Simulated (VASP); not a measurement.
# Li (P6_3/mmc) in VASP: a series of runs

Aim: see how the results for Li move with the level of theory and the settings. Levels: PBE+D3(BJ), r2SCAN+D3(BJ). Tasks: single point, relaxation of cell and atoms.

Program: VASP 6.6.1. These are calculated values, not measurements. Logs are shortened: lines on timing, memory, paths and dates and some standing lists are left out, and cuts for length are marked.

### Step 1. The cell of the first run

Symmetry: P6_3/mmc, No. 194, hexagonal system. Conventional cell: a = 2.971 Å, b = 2.971 Å, c = 9.600 Å, α = 90.00°, β = 90.00°, γ = 120.00°. Within 3.9 Å of Li (site symmetry -3m) lie 12 Li at 2.95 to 2.97 Å. Li (site symmetry -6m2) has 12 Li at 2.95 to 2.97 Å within 3.9 Å.

### Step 2. Single point, PBE+D3(BJ)

Input file INCAR:

```
SYSTEM = Li
PREC     = Accurate       ! precision mode
ENCUT    = 520            ! plane-wave cutoff, eV
EDIFF    = 1E-6           ! SCF threshold, eV
ISMEAR   = 0              ! smearing method
SIGMA    = 0.1            ! smearing width, eV
LREAL    = .False.        ! projectors in reciprocal space
LASPH    = .True.         ! aspherical terms in the spheres
NELM     = 60             ! most SCF steps
ALGO     = Normal         ! electronic algorithm
ISIF     = 2              ! what is computed and relaxed
LWAVE    = .False.        ! write WAVECAR
LCHARG   = .False.        ! write CHGCAR
GGA      = PE             ! functional
IVDW     = 12             ! dispersion correction
NBANDS   = 14             ! bands
```

Input file KPOINTS:

```
Automatic mesh
0
Gamma
  12 12 4
  0 0 0
```

Input file POSCAR:

```
Li
1.0
    2.9714704388      0.0000000000      0.0000000000
   -1.4857352194      2.5733688866      0.0000000000
    0.0000000000      0.0000000000      9.5995550461
Li
4
Direct
    0.0000000000      0.0000000000      0.0000000000
    0.3333333333      0.6666666667      0.7500000000
    0.0000000000      0.0000000000      0.5000000000
    0.6666666667      0.3333333333      0.2500000000
```

Potentials or basis: VASP PAW PBE potentials, release 64 (Li_sv).

Run with:

```sh
> cat potpaw_PBE.64/Li_sv/POTCAR > POTCAR
> mpirun -np 1 vasp_std > vasp.out
```

OUTCAR:

```text
SYSTEM = Li
   PREC = Accurate
   ENCUT = 520
   EDIFF = 1E-6
   ISMEAR = 0
   LREAL = .False.
   LASPH = .True.
   NELM = 60
   ISIF = 2
   GGA = PE
   IVDW = 12
 IVDW          = 12

 ion  position               nearest neighbor table
   1  0.000  0.000  0.000-
   2  0.333  0.667  0.750-
   3  0.000  0.000  0.500-
   4  0.667  0.333  0.250-

  LATTYP: Found a hexagonal cell.
 ALAT       =     2.9714704388
 C/A-ratio  =     3.2305739679

  Lattice vectors:

 A1 = (   2.9714704388,   0.0000000000,   0.0000000000)
 A2 = (  -1.4857352194,   2.5733688866,   0.0000000000)
 A3 = (   0.0000000000,   0.0000000000,   9.5995550461)

Analysis of symmetry for initial positions (statically):
=====================================================================
 Subroutine PRICEL returns:
 Original cell was already a primitive cell.

 Routine SETGRP: Setting up the symmetry group for a
 hexagonal supercell.

 Subroutine GETGRP returns: Found 24 space group operations
 (whereof 12 operations were pure point group operations)
 out of a pool of 24 trial point group operations.

The static configuration has the point symmetry D_3d.
 The point group associated with its full space group is D_6h.

Analysis of symmetry for dynamics (positions and initial velocities):
=====================================================================
 Subroutine PRICEL returns:
 Original cell was already a primitive cell.

 Routine SETGRP: Setting up the symmetry group for a
 hexagonal supercell.

 Subroutine GETGRP returns: Found 24 space group operations
 (whereof 12 operations were pure point group operations)
 out of a pool of 24 trial point group operations.

The dynamic configuration has the point symmetry D_3d.
 The point group associated with its full space group is D_6h.

 Subroutine INISYM returns: Found 24 space group operations
 (whereof 12 operations are pure point group operations),
 and found     1 'primitive' translations

----------------------------------------------------------------------------------------

                                     Primitive cell

  volume of cell :      73.4048

  direct lattice vectors                    reciprocal lattice vectors
     2.971470439  0.000000000  0.000000000     0.336533720  0.194297834  0.000000000
    -1.485735219  2.573368887  0.000000000     0.000000000  0.388595667  0.000000000
     0.000000000  0.000000000  9.599555046     0.000000000  0.000000000  0.104171495

  length of vectors
     2.971470439  2.971470439  9.599555046     0.388595667  0.388595667  0.104171495

  position of ions in fractional coordinates (direct lattice)
[... 100 lines left out ...]
   IALGO  =     38    algorithm
   IMIX   =      4    mixing-type and parameters
     AMIX     =   0.40;   BMIX     =  1.00
     AMIX_MAG =   1.60;   BMIX_MAG =  1.00
  volume/ion in A,a.u.               =      18.35       123.84
  Fermi-wavevector in a.u.,A,eV,Ry     =   0.895146  1.691580 10.902155  0.801286
  Thomas-Fermi vector in A             =   2.017441
   LORBIT       =      0    0 simple, 1 ext, 2 COOP (PROOUT), +10 PAW based schemes
   GGA     = PE    functional components
   LHFCALC =     F    Hartree Fock is set to
   AEXX    =    0.0000 exact exchange contribution
   IVDW    =    12    specifies the selected vdW correction
   LEPSILON=     F    determine dielectric tensor
   LRPA    =     F    only Hartree local field effects (RPA)
 non-spin polarized calculation
 Gauss-broadening in eV      SIGMA  =   0.10
  energy-cutoff  :      520.00
  volume of cell :       73.40
 maximum number of plane-waves:      2012
 NGX is ok and might be reduce to    24
   NGX = 11   NGY = 11   NGZ = 35

 number of electron      12.0000004 magnetization

 Free energy of the ion-electron system (eV)
  ---------------------------------------------------
  ext. energy  EPLUGINS =         0.00000000
  ---------------------------------------------------
  free energy    TOTEN  =        -7.60094132 eV

  energy without entropy =       -7.59323973  energy(sigma->0) =       -7.59709052

 E-fermi :   0.8776     XC(G=0):  -7.2909

 val. band max:        0.8601628944   @ k =   0.4167   0.0833   0.5000
 cond. band min:       0.8846217609   @ k =   0.3333   0.0000   0.2500
 fundamental gap:      0.0244588665
 Fermi energy:         0.8775780449

 k-point     1 :       0.0000    0.0000    0.0000
  band No.  band energies     occupation
      1     -45.4493      2.00000
      2     -45.4356      2.00000
      3     -45.4349      2.00000
      4     -45.4212      2.00000
      5      -2.7706      2.00000
      6      -1.6024      2.00000
      7      -1.6009      2.00000
      8       0.9195      0.55281
      9       4.2701      0.00000
     10       9.6461      0.00000
     11       9.6523      0.00000
     12      14.2047      0.00000
     13      14.2047      0.00000
     14      14.8282      0.00000
[... 377 lines left out ...]
      1     -45.4298      2.00000
      2     -45.4255      2.00000
      3     -45.4195      2.00000
      4     -45.4152      2.00000
      5      -0.8861      2.00000
      6      -0.2982      2.00000
      7       0.8846      0.92065
      8       2.6128      0.00000
      9       4.7725      0.00000
     10       6.2799      0.00000
     11       7.5433      0.00000
     12       8.2908      0.00000
     13       9.8310      0.00000
     14      10.0709      0.00000

 [... further k-points ...]

------------------------ aborting loop because EDIFF is reached ----------------------------------------

 Edisp (eV)   -0.74712

 E8    (eV) :    -0.3106

  FORCE on cell =-STRESS in cart. coord.  units (eV):
  Direction    XX          YY          ZZ          XY          YZ          ZX
  --------------------------------------------------------------------------------------
  -------------------------------------------------------------------------------------
  Total      -0.06980    -0.06980    -0.08326     0.00000     0.00000     0.00000
  in kB      -1.52342    -1.52342    -1.81720     0.00000     0.00000     0.00000
  external pressure =       -1.62 kB  Pullay stress =        0.00 kB

 VOLUME and BASIS-vectors are now :
 -----------------------------------------------------------------------------
  energy-cutoff  :      520.00
  volume of cell :       73.40
      direct lattice vectors                 reciprocal lattice vectors
     2.971470439  0.000000000  0.000000000     0.336533720  0.194297834  0.000000000
    -1.485735219  2.573368887  0.000000000     0.000000000  0.388595667  0.000000000
     0.000000000  0.000000000  9.599555046     0.000000000  0.000000000  0.104171495

 POSITION                                       TOTAL-FORCE (eV/Angst)
 -----------------------------------------------------------------------------------
      0.00000      0.00000      0.00000         0.000000      0.000000      0.000000
     -0.00000      1.71558      7.19967        -0.000000     -0.000000     -0.000000
      0.00000      0.00000      4.79978         0.000000      0.000000      0.000000
      1.48574      0.85779      2.39989        -0.000000      0.000000      0.000000
 -----------------------------------------------------------------------------------
    total drift:                                0.000000      0.000000      0.000000

  FREE ENERGIE OF THE ION-ELECTRON SYSTEM (eV)
  ---------------------------------------------------
  free  energy   TOTEN  =        -8.3480654952 eV

  energy  without entropy=       -8.3403639053  energy(sigma->0) =       -8.34421470
```

stdout:

```text
POSCAR found type information on POSCAR Li
 POSCAR found :  1 types and       4 ions
 scaLAPACK will be used
 LDA part: xc-table for (Slater+PW92), standard interpolation
 POSCAR, INCAR and KPOINTS ok, starting setup
 FFT: planning ... GRIDC
 FFT: planning ... GRID_SOFT
 FFT: planning ... GRID
 WAVECAR not read
 entering main loop
```

Wall time 50 s (1 thread of Oxide Virtual Turin-like, shared host); peak memory 0.17 GiB.

What came out:

```
Free energy                : -8.3481 eV
Band gap on the k mesh     : zero (band 6 reaches 2.52 eV, above the bottom of band 7 at -1.60 eV)
Dispersion energy per atom : -0.187 eV
```

Levels at points of the mesh, in eV from the Fermi level:
| k point | band 3 | band 4 | band 5 | band 6 | band 7 | band 8 | band 9 | band 10 |
| --- | --- | --- | --- | --- | --- | --- | --- | --- |
| (0.00, 0.00, 0.00) | -46.31 | -46.30 | -3.65 | -2.48 | -2.48 | 0.04 | 3.39 | 8.77 |
| (0.50, 0.00, 0.00) | -46.30 | -46.29 | -0.07 | 0.54 | 0.72 | 1.38 | 3.71 | 3.74 |
| (0.00, 0.00, 0.50) | -46.30 | -46.30 | -3.36 | -3.36 | -1.08 | -1.08 | 5.25 | 5.25 |
| (0.50, 0.00, 0.50) | -46.29 | -46.29 | 0.12 | 0.12 | 1.15 | 1.15 | 4.02 | 4.02 |

Caveat: the cutoff is under 1.25 times the usual one of these potentials, so pressure, stress and relaxed cells hold a basis-set (Pulay) error; pairwise dispersion overbinds metals, which lowers pressure and volume.

### Step 3. Single point, r2SCAN+D3(BJ)

POSCAR is that of step 2.

Input file INCAR.step1:

```
ALGO = Normal
EDIFF = 1E-4
ENCUT = 520
GGA = PE
ISMEAR = -4
LASPH = T
LCHARG = F
LREAL = F
LWAVE = T
NBANDS = 14
NELM = 80
PREC = Accurate
SIGMA = 0.1
```

Input file INCAR.step2:

```
ALGO = Normal
EDIFF = 1E-7
ENCUT = 520
ISIF = 2
ISMEAR = -4
ISTART = 1
IVDW = 12
LASPH = T
LCHARG = F
LMIXTAU = T
LREAL = F
LWAVE = F
METAGGA = R2SCAN
NBANDS = 14
NELM = 80
PREC = Accurate
SIGMA = 0.1
VDW_A1 = 0.49484001
VDW_A2 = 5.73083694
VDW_S6 = 1.0
VDW_S8 = 0.78981345
```

Input file KPOINTS:

```
k-points
0
Gamma
  12 12 4
```

Potentials or basis: VASP PAW PBE potentials, release 64 (Li_sv).

Run with:

```sh
> cat potpaw_PBE.64/Li_sv/POTCAR > POTCAR
> cp INCAR.step1 INCAR
> mpirun -np 1 vasp_std > vasp.out
> cp INCAR.step2 INCAR
> mpirun -np 1 vasp_std > vasp.out
```

OUTCAR:

```text
EDIFF = 1E-7
   ENCUT = 520
   ISIF = 2
   ISMEAR = -4
   ISTART = 1
   IVDW = 12
   LASPH = T
   LREAL = F
   METAGGA = R2SCAN
   NELM = 80
   PREC = Accurate
 IVDW          = 12

 ion  position               nearest neighbor table
   1  0.000  0.000  0.000-
   2  0.333  0.667  0.750-
   3  0.000  0.000  0.500-
   4  0.667  0.333  0.250-

  LATTYP: Found a hexagonal cell.
 ALAT       =     2.9714704388
 C/A-ratio  =     3.2305739679
[... 608 lines left out ...]

 Edisp (eV)   -0.35406

 E8    (eV) :    -0.1147

  FORCE on cell =-STRESS in cart. coord.  units (eV):
  Direction    XX          YY          ZZ          XY          YZ          ZX
  --------------------------------------------------------------------------------------
  -------------------------------------------------------------------------------------
  Total       0.38433     0.38433     0.53616    -0.00000     0.00000     0.00000
  in kB       8.38868     8.38868    11.70255    -0.00000     0.00000     0.00000
  external pressure =        9.49 kB  Pullay stress =        0.00 kB

 VOLUME and BASIS-vectors are now :
 -----------------------------------------------------------------------------
  energy-cutoff  :      520.00
  volume of cell :       73.40
      direct lattice vectors                 reciprocal lattice vectors
     2.971470439  0.000000000  0.000000000     0.336533720  0.194297834  0.000000000
    -1.485735219  2.573368887  0.000000000     0.000000000  0.388595667  0.000000000
     0.000000000  0.000000000  9.599555046     0.000000000  0.000000000  0.104171495

 POSITION                                       TOTAL-FORCE (eV/Angst)
 -----------------------------------------------------------------------------------
      0.00000      0.00000      0.00000         0.000000      0.000000      0.000000
     -0.00000      1.71558      7.19967        -0.000000      0.000000     -0.000000
      0.00000      0.00000      4.79978         0.000000      0.000000      0.000000
      1.48574      0.85779      2.39989         0.000000     -0.000000      0.000000
 -----------------------------------------------------------------------------------
    total drift:                                0.000000      0.000000      0.000000

  FREE ENERGIE OF THE ION-ELECTRON SYSTEM (eV)
  ---------------------------------------------------
  free  energy   TOTEN  =        -9.6889929701 eV

  energy  without entropy=       -9.6889929701  energy(sigma->0) =       -9.68899297
```

OUTCAR.step1:

```text
EDIFF = 1E-4
   ENCUT = 520
   GGA = PE
   ISMEAR = -4
   LASPH = T
[... 641 lines left out ...]
      0.00000      0.00000      0.00000         0.000000      0.000000      0.000000
     -0.00000      1.71558      7.19967         0.000000     -0.000000     -0.000000
      0.00000      0.00000      4.79978         0.000000      0.000000      0.000000
      1.48574      0.85779      2.39989        -0.000000      0.000000     -0.000000
 -----------------------------------------------------------------------------------
    total drift:                                0.000000      0.000000      0.000000

  FREE ENERGIE OF THE ION-ELECTRON SYSTEM (eV)
  ---------------------------------------------------
  free  energy   TOTEN  =        -7.4620224186 eV

  energy  without entropy=       -7.4620224186  energy(sigma->0) =       -7.46202242
```

Run time: 17 min. Hardware: 1 thread of Oxide Virtual Turin-like, shared host; peak memory 0.19 GiB.

What came out:

```yaml
Free_energy: -9.6890 eV
Band_gap_on_the_k_mesh: zero (band 6 reaches 2.65 eV, above the bottom of band 7 at -1.80 eV)
Dispersion_energy_per_atom: -0.089 eV
```

Levels at points of the mesh, in eV from the Fermi level:
```csv
k point,band 2,band 3,band 4,band 5,band 6,band 7,band 8,band 9,band 10,band 11
"(0.00, 0.00, 0.00)",-47.91,-47.88,-47.88,-3.99,-2.72,-2.72,0.03,3.62,9.47,9.48
"(0.50, 0.00, 0.00)",-47.89,-47.87,-47.86,-0.10,0.57,0.76,1.48,3.95,4.00,5.74
"(0.00, 0.00, 0.50)",-47.91,-47.88,-47.88,-3.67,-3.67,-1.20,-1.20,5.64,5.64,14.06
"(0.50, 0.00, 0.50)",-47.89,-47.87,-47.87,0.11,0.11,1.23,1.23,4.31,4.31,5.26
```

Caveat: the cutoff is under 1.25 times the usual one of these potentials, so pressure, stress and relaxed cells hold a basis-set (Pulay) error; the PAW data sets were made with another functional, which shifts forces and pressure a little; pairwise dispersion overbinds metals, which lowers pressure and volume.

### Step 4. Single point, PBE+D3(BJ)

This run uses another cell than the first one, of 18.26 Å³/atom, 0.995 times its volume.

Input file INCAR:

```
  PREC = Accurate
  ENCUT = 520
  EDIFF = 1E-6
  ISMEAR = 0
  SIGMA = 0.1
  LREAL = F
  LASPH = T
  NELM = 60
  ALGO = Fast
  ISIF = 2
  LWAVE = F
  LCHARG = F
  GGA = PE
  IVDW = 12
  NBANDS = 14
```

Input file KPOINTS:

```
regular mesh
0
Gamma
  18 18 6
```

Input file POSCAR:

```
Li
1.0
    2.9513493162      0.0000000000      0.0000000000
   -1.4756746581      2.5559434832      0.0000000000
    0.0000000000      0.0000000000      9.6828304876
Li
4
Direct
    0.0000000000      0.0000000000      0.0000000000
    0.3333333333      0.6666666667      0.7500000000
    0.0000000000      0.0000000000      0.5000000000
    0.6666666667      0.3333333333      0.2500000000
```

Run with:

```sh
> cat potpaw_PBE.64/Li_sv/POTCAR > POTCAR
> mpirun -np 1 vasp_std > vasp.out
```

Run time: 3.7 min. Hardware: 1 thread of Oxide Virtual Turin-like, shared host; peak memory 0.23 GiB.

Results (log left out):

```yaml
Free_energy: -8.3424 eV
Band_gap_on_the_k_mesh: zero (band 6 reaches 2.59 eV, above the bottom of band 7 at -1.62 eV)
Dispersion_energy_per_atom: -0.188 eV
```

Levels at points of the mesh, in eV from the Fermi level:
| k point | band 3 | band 4 | band 5 | band 6 | band 7 | band 8 | band 9 | band 10 |
| --- | --- | --- | --- | --- | --- | --- | --- | --- |
| (0.00, 0.00, 0.00) | -46.33 | -46.32 | -3.68 | -2.53 | -2.53 | -0.08 | 3.26 | 8.52 |
| (0.50, 0.00, 0.00) | -46.31 | -46.31 | -0.07 | 0.55 | 0.71 | 1.38 | 3.73 | 3.76 |
| (0.00, 0.00, 0.50) | -46.32 | -46.32 | -3.39 | -3.39 | -1.17 | -1.17 | 5.07 | 5.07 |
| (0.50, 0.00, 0.50) | -46.31 | -46.31 | 0.13 | 0.13 | 1.15 | 1.15 | 4.02 | 4.02 |

Caveat: the cutoff is under 1.25 times the usual one of these potentials, so pressure, stress and relaxed cells hold a basis-set (Pulay) error; pairwise dispersion overbinds metals, which lowers pressure and volume.

(Part 1 of 2 ends here.)
